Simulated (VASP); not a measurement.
Set up this calculation in VASP 6.6.1, as the native input.

| Property | Result |
| --- | --- |
| Task | single point |
| Functional | PBE |
| Potentials or basis | VASP PAW PBE potentials, release 64 (P) |
| Cutoff | 520 eV |
| k mesh | 16 × 16 × 16 |
| Occupations | gaussian, width 0.1 eV |
| Spin | no spin polarisation |
| Dipole correction | no |
| Further INCAR settings | ALGO = Fast; EDIFF = 1e-06; NBANDS = 14 |

The structure of P lies in POSCAR:

```
P
1.0
   -1.9898685234      1.9898685234      4.2414656414
    1.9898685234     -1.9898685234      4.2414656414
    1.9898685234      1.9898685234     -4.2414656414
P
3
Direct
    0.3776748186      0.3776748186      0.0000000000
    0.7500000000      0.2500000000      0.5000000000
    0.6223251814      0.6223251814      0.0000000000
```

The cell was generated, and may not be a known phase.

The input as run:

INCAR

```
SYSTEM = P
ALGO     = Fast           ! electronic algorithm
EDIFF    = 1E-6           ! SCF threshold, eV
ENCUT    = 520            ! plane-wave cutoff, eV
GGA      = PE             ! functional
ISIF     = 2              ! what is computed and relaxed
ISMEAR   = 0              ! smearing method
LASPH    = .True.         ! aspherical terms in the spheres
LCHARG   = .False.        ! write CHGCAR
LREAL    = .False.        ! projectors in reciprocal space
LWAVE    = .False.        ! write WAVECAR
NBANDS   = 14             ! bands
NELM     = 100            ! most SCF steps
PREC     = Accurate       ! precision mode
SIGMA    = 0.1            ! smearing width, eV
```

KPOINTS

```
k-points
0
Gamma
  16 16 16
  0 0 0
```

Potentials or basis: VASP PAW PBE potentials, release 64 (P).

Launch:

```sh
$ cat potpaw_PBE.64/P/POTCAR > POTCAR
$ mpirun -np 1 vasp_std > vasp.out
```

Results of the run:

- Pressure: -0.3 GPa
- Largest force: 0.035 eV/Å
- Band gap on the k mesh: zero (an odd number of electrons rules out a gap without spin polarisation)

Caveat: an odd number of electrons without spin polarisation forces a metal; a magnetic or distorted state may lie lower.

Wall time 14 min on 1 thread of AMD EPYC 9755 128-Core Processor (shared host), peak memory 0.37 GiB.
